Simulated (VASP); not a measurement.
# ZnC2 (I4/mmm) in VASP: further runs

The runs below take ZnC2 through single point, with PBE.

Program: VASP 6.6.1. These are calculated values, not measurements. Logs are shortened: lines on timing, memory, paths and dates and some standing lists are left out, and cuts for length are marked.

## Step 1: The cell of the first run

Symmetry: I4/mmm, No. 139, tetragonal system. Conventional cell: a = 3.271 Å, b = 3.271 Å, c = 5.086 Å, α = 90.00°, β = 90.00°, γ = 90.00°. Within 2.5 Å of Zn (site symmetry 4/mmm) lie 10 C at 1.92 to 2.39 Å. C (site symmetry 4mm) has 1 C at 1.24 Å within 1.7 Å.

## Step 2: Single point, PBE

The input, INCAR:

```
SYSTEM = ZnC2
PREC = Accurate ; ENCUT = 520
EDIFF = 1E-6 ; ISMEAR = 0
SIGMA = 0.01 ; LREAL = .FALSE.
LASPH = .TRUE. ; NELM = 60
ALGO = Normal ; ISIF = 2
LWAVE = .FALSE. ; LCHARG = .TRUE.
GGA = PE ; LELF = .TRUE.
LVHAR = .TRUE. ; NBANDS = 17
```

The input, KPOINTS:

```
Automatic mesh
0
G
  8 8 8
  0 0 0
```

The input, POSCAR:

```
ZnC2
1.0
   -1.6355662267      1.6355662267      2.5431519112
    1.6355662267     -1.6355662267      2.5431519112
    1.6355662267      1.6355662267     -2.5431519112
Zn C
1 2
Direct
    0.0000000000      0.0000000000      0.0000000000
    0.6219890155      0.6219890155      0.0000000000
    0.3780109845      0.3780109845      0.0000000000
```

Potentials or basis: VASP PAW PBE potentials, release 64 (Zn, C).

Launch:

```sh
$ cat potpaw_PBE.64/Zn/POTCAR potpaw_PBE.64/C/POTCAR > POTCAR
$ mpirun -np 1 vasp_std > vasp.out
```

OUTCAR:

```text
SYSTEM = ZnC2
   PREC = Accurate
   ENCUT = 520
   EDIFF = 1E-6
   ISMEAR = 0
   LREAL = .FALSE.
   LASPH = .TRUE.
   NELM = 60
   ISIF = 2
   GGA = PE

 ion  position               nearest neighbor table
   1  0.000  0.000  0.000-   2 1.92   3 1.92   2 2.39   3 2.39   2 2.39   2 2.39   2 2.39   3 2.39
                             3 2.39   3 2.39
   2  0.622  0.622  0.000-   3 1.24   1 1.92   1 2.39   1 2.39   1 2.39   1 2.39
   3  0.378  0.378  0.000-   2 1.24   1 1.92   1 2.39   1 2.39   1 2.39   1 2.39

  LATTYP: Found a body centered tetragonal cell.
 ALAT       =     3.2711324534
 C/A-ratio  =     1.5549061051

  Lattice vectors:

 A1 = (  -1.6355662267,   1.6355662267,   2.5431519112)
 A2 = (   1.6355662267,  -1.6355662267,   2.5431519112)
 A3 = (   1.6355662267,   1.6355662267,  -2.5431519112)

Analysis of symmetry for initial positions (statically):
=====================================================================
 Subroutine PRICEL returns:
 Original cell was already a primitive cell.

 Routine SETGRP: Setting up the symmetry group for a
 body centered tetragonal supercell.

 Subroutine GETGRP returns: Found 16 space group operations
 (whereof 16 operations were pure point group operations)
 out of a pool of 16 trial point group operations.

The static configuration has the point symmetry D_4h.

Analysis of symmetry for dynamics (positions and initial velocities):
=====================================================================
 Subroutine PRICEL returns:
 Original cell was already a primitive cell.

 Routine SETGRP: Setting up the symmetry group for a
 body centered tetragonal supercell.

 Subroutine GETGRP returns: Found 16 space group operations
 (whereof 16 operations were pure point group operations)
 out of a pool of 16 trial point group operations.

The dynamic configuration has the point symmetry D_4h.

 Subroutine INISYM returns: Found 16 space group operations
 (whereof 16 operations are pure point group operations),
 and found     1 'primitive' translations

----------------------------------------------------------------------------------------

                                     Primitive cell

  volume of cell :      27.2125

  direct lattice vectors                    reciprocal lattice vectors
    -1.635566227  1.635566227  2.543151911     0.000000000  0.305704527  0.196606423
     1.635566227 -1.635566227  2.543151911     0.305704527  0.000000000  0.196606423
     1.635566227  1.635566227 -2.543151911     0.305704527  0.305704527  0.000000000

  length of vectors
     3.437699144  3.437699144  3.437699144     0.363468490  0.363468490  0.432331488

  position of ions in fractional coordinates (direct lattice)
     0.000000000  0.000000000  0.000000000
     0.621989015  0.621989015  0.000000000
     0.378010985  0.378010985  0.000000000

  ion indices of the primitive-cell ions
   primitive index   ion index
                 1           1
                 2           2
                 3           3

----------------------------------------------------------------------------------------

 KPOINTS: Automatic mesh

Automatic generation of k-mesh.
 Grid dimensions read from file:
 generate k-points for:    8    8    8

 Generating k-lattice:

  Cartesian coordinates                     Fractional coordinates (reciprocal lattice)
     0.000000000  0.038213066  0.024575803     0.125000000  0.000000000  0.000000000
     0.038213066  0.000000000  0.024575803     0.000000000  0.125000000  0.000000000
     0.038213066  0.038213066  0.000000000     0.000000000  0.000000000  0.125000000

  Length of vectors
     0.045433561  0.045433561  0.054041436

  Shift w.r.t. Gamma in fractional coordinates (k-lattice)
     0.000000000  0.000000000  0.000000000

 Subroutine IBZKPT returns following result:
 ===========================================

 Found     59 irreducible k-points:

 Following reciprocal coordinates:
            Coordinates               Weight
  0.000000  0.000000  0.000000      1.000000
  0.125000  0.000000  0.000000      8.000000
  0.250000  0.000000  0.000000      8.000000
  0.375000  0.000000 -0.000000      8.000000
  0.500000  0.000000  0.000000      4.000000
  0.125000  0.125000  0.000000      8.000000
[... 16 lines left out ...]
  0.250000  0.125000  0.125000     16.000000
  0.375000  0.125000  0.125000      8.000000
 [... further k-points ...]
   k-points           NKPTS =     59   k-points in BZ     NKDIM =     59   number of bands    NBANDS=     17
   number of dos      NEDOS =    301   number of ions     NIONS =      3
   total plane-waves  NPLWV =  21952
   dimension x,y,z NGX =    28 NGY =   28 NGZ =   28
   dimension x,y,z NGXF=    56 NGYF=   56 NGZF=   56
   ions per type =               1   2
   NGX,Y,Z   is equivalent  to a cutoff of  13.54, 13.54, 13.54 a.u.
   NGXF,Y,Z  is equivalent  to a cutoff of  27.08, 27.08, 27.08 a.u.
 SYSTEM =  ZnC2
   PREC   = accura    normal or accurate (medium, high low for compatibility)
   ISTART =      0    job   : 0-new  1-cont  2-samecut
   ICHARG =      2    charge: 1-file 2-atom 10-const
   ISPIN  =      1    spin polarized calculation?
   LNONCOLLINEAR =      F non collinear calculations
   LSORBIT =      F    spin-orbit coupling
   LASPH  =      T    aspherical Exc in radial PAW
   ENCUT  =  520.0 eV  38.22 Ry    6.18 a.u.   6.39  6.39  6.39*2*pi/ulx,y,z
   NELM   =     60;   NELMIN=  2; NELMDL= -5     # of ELM steps
   EDIFF  = 0.1E-05   stopping-criterion for ELM
   LREAL  =      F    real-space projection
   EDIFFG = 0.1E-04   stopping-criterion for IOM
   NSW    =      0    number of steps for IOM
   IBRION =     -1    ionic relax: 0-MD 1-quasi-New 2-CG
   NFREE  =      0    steps in history (QN), initial steepest desc. (CG)
   ISIF   =      2    stress and relaxation
   ISYM   =      2    0-nonsym 1-usesym 2-fastsym
   POTIM  = 0.5000    time-step for ionic-motion
   TEBEG  =    0.0;   TEEND  =   0.0 temperature during run
   PSTRESS=    0.0 pullay stress
   NELECT =      20.0000    total number of electrons
   NUPDOWN=      -1.0000    fix difference up-down
   EMIN   =  10.00;   EMAX   =-10.00  energy-range for DOS
   EFERMI =   0.00;   METHOD = LEGACY
   ISMEAR =     0;   SIGMA  =   0.01  broadening in eV -4-tet -1-fermi 0-gaus
   EFERMI_NEDOS =   21; number of points for ismear=-14 and -15
   IALGO  =     38    algorithm
   IMIX   =      4    mixing-type and parameters
     AMIX     =   0.40;   BMIX     =  1.00
     AMIX_MAG =   1.60;   BMIX_MAG =  1.00
  volume/ion in A,a.u.               =       9.07        61.21
  Fermi-wavevector in a.u.,A,eV,Ry     =   1.477391  2.791863 29.697202  2.182683
  Thomas-Fermi vector in A             =   2.591800
   LORBIT       =      0    0 simple, 1 ext, 2 COOP (PROOUT), +10 PAW based schemes
   GGA     = PE    functional components
   LHFCALC =     F    Hartree Fock is set to
   AEXX    =    0.0000 exact exchange contribution
   IVDW    =     0    specifies the selected vdW correction
   LEPSILON=     F    determine dielectric tensor
   LRPA    =     F    only Hartree local field effects (RPA)
 non-spin polarized calculation
 Gauss-broadening in eV      SIGMA  =   0.01
  energy-cutoff  :      520.00
  volume of cell :       27.21
 maximum number of plane-waves:       744
 NGX is ok and might be reduce to    28
   NGX = 13   NGY = 13   NGZ = 13

 number of electron      20.0000007 magnetization

 Free energy of the ion-electron system (eV)
  ---------------------------------------------------
  ext. energy  EPLUGINS =         0.00000000
  ---------------------------------------------------
  free energy    TOTEN  =       -15.51905863 eV

  energy without entropy =      -15.51905863  energy(sigma->0) =      -15.51905863

 E-fermi :   5.3515     XC(G=0): -12.1341

 val. band max:        5.1965725631   @ k =  -0.2500   0.3750   0.2500
 cond. band min:       5.9083883961   @ k =   0.5000   0.5000   0.0000
 fundamental gap:      0.7118158331
 Fermi energy:         5.3515334191

 k-point     1 :       0.0000    0.0000    0.0000
  band No.  band energies     occupation
      1     -11.8816      2.00000
      2      -3.4155      2.00000
      3      -1.9615      2.00000
      4      -1.9615      2.00000
      5      -1.8541      2.00000
      6      -1.6983      2.00000
[... 9 lines left out ...]
     16      17.0493      0.00000
     17      17.2709      0.00000

 k-point     2 :       0.1250    0.0000    0.0000
  band No.  band energies     occupation
      1     -11.6988      2.00000
      2      -3.5055      2.00000
      3      -2.0331      2.00000
      4      -1.9535      2.00000
      5      -1.8504      2.00000
      6      -1.7713      2.00000
[... 9 lines left out ...]
     16      16.3903      0.00000
     17      17.3628      0.00000

 k-point     3 :       0.2500    0.0000    0.0000
  band No.  band energies     occupation
      1     -11.1984      2.00000
      2      -3.9070      2.00000
      3      -2.2688      2.00000
      4      -2.1303      2.00000
      5      -1.8154      2.00000
      6      -1.7284      2.00000
[... 9 lines left out ...]
     16      17.5896      0.00000
     17      19.1987      0.00000

 k-point     4 :       0.3750    0.0000   -0.0000
  band No.  band energies     occupation
      1     -10.5690      2.00000
      2      -4.6617      2.00000
      3      -2.5649      2.00000
      4      -2.3560      2.00000
      5      -1.6854      2.00000
      6      -1.6095      2.00000
[... 9 lines left out ...]
     16      18.7223      0.00000
     17      21.5635      0.00000
[... 343 lines left out ...]
      1     -10.8153      2.00000
      2      -3.9210      2.00000
      3      -2.4854      2.00000
      4      -2.2421      2.00000
      5      -1.7169      2.00000
      6      -1.6771      2.00000
[... 9 lines left out ...]
     16      19.4111      0.00000
     17      20.5843      0.00000

 k-point    23 :       0.2500    0.1250    0.1250
  band No.  band energies     occupation
      1     -10.3255      2.00000
      2      -4.3433      2.00000
      3      -2.5667      2.00000
      4      -2.3898      2.00000
      5      -1.6386      2.00000
      6      -1.5381      2.00000
[... 9 lines left out ...]
     16      20.7323      0.00000
     17      22.1610      0.00000

 k-point    24 :       0.3750    0.1250    0.1250
  band No.  band energies     occupation
      1     -10.0906      2.00000
      2      -4.5437      2.00000
      3      -2.5533      2.00000
      4      -2.4872      2.00000
      5      -1.5778      2.00000
      6      -1.5532      2.00000
[... 9 lines left out ...]
     16      20.9814      0.00000
     17      22.6450      0.00000

 [... further k-points ...]

------------------------ aborting loop because EDIFF is reached ----------------------------------------

  FORCE on cell =-STRESS in cart. coord.  units (eV):
  Direction    XX          YY          ZZ          XY          YZ          ZX
  --------------------------------------------------------------------------------------
  -------------------------------------------------------------------------------------
  Total        7.0463982      7.0463982      7.2676391      0.0000000     -0.0000000      0.0000000
  in kB      414.8672973    414.8672973    427.8931894      0.0000000     -0.0000000      0.0000000
  external PRESSURE =     419.2092613 kB  Pullay stress =       0.0000000 kB

 VOLUME and BASIS-vectors are now :
 -----------------------------------------------------------------------------
  energy-cutoff  :      520.00
  volume of cell :       27.21
      direct lattice vectors                 reciprocal lattice vectors
    -1.635566227  1.635566227  2.543151911     0.000000000  0.305704527  0.196606423
     1.635566227 -1.635566227  2.543151911     0.305704527  0.000000000  0.196606423
     1.635566227  1.635566227 -2.543151911     0.305704527  0.305704527  0.000000000

 POSITION                                       TOTAL-FORCE (eV/Angst)
 -----------------------------------------------------------------------------------
      0.00000      0.00000      0.00000         0.000000      0.000000      0.000000
      0.00000      0.00000      3.16363        -0.000000     -0.000000      0.090910
      0.00000      0.00000      1.92268         0.000000      0.000000     -0.090910
 -----------------------------------------------------------------------------------
    total drift:                                0.000000      0.000000      0.000000

  FREE ENERGIE OF THE ION-ELECTRON SYSTEM (eV)
  ---------------------------------------------------
  free  energy   TOTEN  =       -15.5190586313 eV

  energy  without entropy=      -15.5190586313  energy(sigma->0) =      -15.51905863
```

Run time: 22 s. Hardware: 1 thread of AMD EPYC 9R45 (Zen 5), shared host; peak memory 0.14 GiB.

What came out:

| Item | Value |
| --- | --- |
| Free energy | -15.5191 eV |
| Pressure | 41.9 GPa |
| Largest force | 0.091 eV/Å |
| Band gap on the k mesh | 0.71 eV, indirect (least direct gap 2.88 eV) |

Forces in eV/Å, atoms in the order of the input:
```
Zn   0.000  0.000  0.000
C    0.000  0.000  0.091
C    0.000  0.000 -0.091
```

Stress tensor (GPa, compression positive):
```
41.49  0.00  0.00
 0.00 41.49  0.00
 0.00  0.00 42.79
```

(Continued in part 2 of 2.)
